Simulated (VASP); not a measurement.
Here is a VASP 6.6.1 calculation.

File INCAR:

```
SYSTEM = Si3Ge
PREC = Accurate
ENCUT = 500
EDIFF = 1E-6
ISMEAR = 0
SIGMA = 0.1
LREAL = .False.
LASPH = .True.
NELM = 120
ALGO = Normal
ISIF = 2
LWAVE = .False.
LCHARG = .False.
GGA = PE
NBANDS = 36
GGA_COMPAT = .False.
```

File KPOINTS:

```
Automatic mesh
0
Gamma
  4 4 4
  0 0 0
```

The input POSCAR:

```
Si3Ge
1.0
   -2.7664582281      2.7664582281      5.5297860668
    2.7664582281     -2.7664582281      5.5297860668
    2.7664582281      2.7664582281     -5.5297860668
Si Ge
6 2
Direct
    0.5000000000      0.5000000000      0.0000000000
    0.6169031009      0.6250000000      0.4919031009
    0.1330968991      0.1250000000      0.5080968991
    0.2500000000      0.7500000000      0.5000000000
    0.8750000000      0.3830968991      0.0080968991
    0.3750000000      0.8669031009      0.9919031009
    0.0000000000      0.0000000000      0.0000000000
    0.7500000000      0.2500000000      0.5000000000
```

Potentials or basis: VASP PAW PBE potentials, release 64 (Si, Ge_d).

Run with:

```bash
$ cat potpaw_PBE.64/Si/POTCAR potpaw_PBE.64/Ge_d/POTCAR > POTCAR
$ mpirun -np 1 vasp_std > vasp.out
```

Q: What does it give for the pressure?

A: -0.1 GPa.

Q: What does it give for the band gap on the k mesh?

A: 0.61 eV (least direct gap 0.67 eV).

Q: Predict the largest force.

A: 0.005 eV/Å.

Forces on the atoms (eV/Å):
```
Si   0.000  0.000  0.000
Si   0.000 -0.005  0.000
Si   0.000  0.005  0.000
Si   0.000  0.000  0.000
Si   0.005  0.000  0.000
Si  -0.005  0.000  0.000
Ge   0.000  0.000  0.000
Ge   0.000  0.000  0.000
```

A k mesh can miss the band edges.

Run time: the PBE single point behind this (8 atoms in its input) took 2 min of wall time on one MPI rank of Intel Xeon 8481C. The host was shared, so the time is rough.
